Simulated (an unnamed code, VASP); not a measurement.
Ta in VASP and in the unnamed code

```
Ta
1.0
    -1.65939    1.65939   -1.65939
    -1.65939   -1.65939    1.65939
    -0.99564    6.63758    6.63758
Ta
4
Direct
  0.73750 0.73750 0.87500
  0.46250 0.46250 0.12500
  0.88750 0.88750 0.37500
  0.31250 0.31250 0.62500
```

Alike in both runs: task single point; functional PBE; k mesh 22 × 22 × 7; occupations gaussian, width 0.15 eV; no spin polarisation.

|  | VASP | unnamed code |
| --- | --- | --- |
| version | VASP 6.6.1 | unnamed code |
| potentials or method | VASP PAW PBE potentials, release 64 (Ta_pv) | scalar-relativistic, plane waves, PAW |
| plane-wave cutoff (eV) | 500 | 420 |
| valence electrons in the cell | 44 | 52 |

The unnamed code gave:

```
gap on the k mesh at the Fermi level (eV)                     : none
pressure (GPa)                                                : 3.0
traceless stress, the component that is largest in VASP (GPa) : 3.88
rms of the force components (eV/Å)                            : 1.189
```

Q: Which values does VASP return?

A: gap on the k mesh at the Fermi level (eV): none; pressure (GPa): 3.2; traceless stress, the component that is largest in VASP (GPa): 3.92; rms of the force components (eV/Å): 1.206.

Atom by atom the forces differ by 0.019 eV/Å (rms over components). A gap of «none» marks a metal or a gap that the smearing closes. VASP's potentials hold 44 valence electrons a cell and the unnamed code's 52, so a difference there can come from the potentials and not from the codes.

Spin-orbit coupling is off throughout.

Time and hardware:

- unnamed code: 76 s of wall time on 2 threads of an Intel Xeon at 2.5 GHz (Skylake/Cascade Lake), started by `dft run input.yaml --threads 2 --pin off --max-ram 5120MiB --backend cpu --events-out ev --progress --plain --runs-dir out`.

Each time is that of a single run on a shared host, so it is rough. A run may also have computed things that aren't shown. The unnamed code was a development build.
